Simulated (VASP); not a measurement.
Runs of VASP 6.6.1 on Li3ZrN2. The structure is that of space group P6/mmm (No. 191), or close to it. The cells are those of the table. 

```tsv
cell	gap on the mesh (eV)	pressure (GPa)	largest force (eV/Å)
a = 5.541, b = 5.541, c = 2.478 Å, angles 90.0, 90.0, 120.0°, 6 atoms	none	0.1	-
a = 4.470, b = 4.470, c = 3.324 Å, angles 90.0, 90.0, 120.0°, 6 atoms	none	(a)	0.04
a = 6.131, b = 6.131, c = 2.590 Å, angles 90.0, 90.0, 120.0°, 6 atoms	none	-0.2	-
a = 4.469, b = 4.469, c = 3.317 Å, angles 90.0, 90.0, 120.0°, 6 atoms	none	-0.2	0.06
a = 5.542, b = 5.542, c = 2.478 Å, angles 90.0, 90.0, 120.0°, 6 atoms	none	0.1	-
```

Alike in all rows: task single point; level PBE; potentials or basis VASP PAW PBE potentials, release 64 (Li_sv, Zr_sv, N); no spin polarisation; k mesh 3 × 3 × 3; cutoff (eV) 750; smearing gaussian 0.15 eV.

Fill in the values left out.

(a) -0.4.

Caveats: all runs use coarse meshes.

A k mesh can miss the band edges, and the runs leave out spin-orbit coupling on Zr.

A gap of «none» marks levels without a gap at the run's occupations.

Timing: 5 timed runs behind this (PBE single point; inputs of 6 atoms) took 37 to 52 s of wall time each (median 47 s), on one MPI rank of Intel Xeon 8259CL. Launch command: `mpirun -np 1 vasp_std > vasp.out`. The hosts were shared with other jobs, which can slow a run.
